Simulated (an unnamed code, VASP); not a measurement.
# NbTe in VASP and in the unnamed code

```xyz
2
Lattice="3.7030 0.0000 0.0000 -1.8515 3.2069 0.0000 0.0000 0.0000 3.6942" Properties=species:S:1:pos:R:3 pbc="T T T"
Te    1.8515    1.0690    0.0000
Nb    0.0000    0.0000    1.8471
```

Alike in both runs: task single point; functional LDA; k mesh 10 × 10 × 9; occupations fermi-dirac, width 0.05 eV; no spin polarisation.

|  | VASP | unnamed code |
| --- | --- | --- |
| version | VASP 6.6.1 | unnamed code |
| potentials or method | VASP PAW LDA potentials, release 64 (Te, Nb_sv), cutoff 500 eV | all-electron LAPW, scalar-relativistic |

VASP gave:

| Item | Value |
| --- | --- |
| gap on the k mesh at the Fermi level (eV) | none |
| pressure (GPa) | -7.5 |
| traceless stress, the component that is largest in VASP (GPa) | -0.73 |

**Question.** What did the unnamed code give for the same quantities?

**Answer.** gap on the k mesh at the Fermi level (eV): none; pressure (GPa): -7.4; traceless stress, the component that is largest in VASP (GPa): -0.70.

LDA's correlation is that of Perdew and Zunger in VASP and of Perdew and Wang (1992) in the unnamed code. A gap of «none» marks a metal or a gap that the smearing closes. The unnamed code ran all-electron here, and VASP with PAW potentials.

Spin-orbit coupling is off throughout.

Run times:

- unnamed code: 32 s of wall time on 2 threads of an Arm Neoverse V2, started by `dft run input.yaml --threads 2 --pin off --max-ram 5120MiB --backend cpu --events-out ev --progress --plain --runs-dir out`.

Each run was timed once on a shared host, so it is rough. A run may also have computed things that aren't shown. The unnamed code was a development build.
